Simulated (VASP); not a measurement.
**Ir3Rh: single point with LDA**

Ir3Rh:

```
Rh Ir
1.0
     4.62500    0.00000    0.00000
     0.00000    4.62500    0.00000
     0.00000    0.00000    4.62500
Rh Ir
1 3
Cartesian
  0.0000 0.0000 0.0000
  2.3125 0.0000 0.0000
  0.0000 0.0000 2.3125
  0.0000 2.3125 0.0000
```

```json
{
 "Program": "VASP 6.6.1",
 "Task": "single point",
 "Functional": "LDA",
 "Potentials or basis": "VASP PAW LDA potentials, release 64 (Rh_pv, Ir)",
 "Cutoff": "500 eV",
 "k mesh": "4 × 4 × 4",
 "Occupations": "fermi-dirac, width 0.1 eV",
 "Spin": "no spin polarisation",
 "Dipole correction": "no",
 "Further INCAR settings": "ALGO = Normal; EDIFF = 1e-06; NBANDS = 29"
}
```

```yaml
Pressure: 0.9 GPa
Band_gap_on_the_k_mesh: zero (bands 21 and 22 overlap by 0.86 eV)
```

Levels at points of the mesh, in eV from the Fermi level:
```
           k point  band 19  band 20  band 21  band 22  band 23  band 24
(0.00, 0.00, 0.00)     0.40     0.67     0.67     0.67     1.66     1.66
(0.50, 0.00, 0.00)    -0.58    -0.56    -0.21     0.33     0.33     0.67
(0.50, 0.50, 0.00)    -0.93    -0.74    -0.18    -0.10     0.33     0.33
(0.50, 0.50, 0.50)    -1.49    -0.21    -0.21    -0.01    -0.01    -0.01
```

Wall time 17 s on 1 thread of Intel Xeon 8481C, on a shared host, peak memory 0.18 GiB.

Caveat: spin-orbit coupling is left out, which moves the levels of the heavy elements.
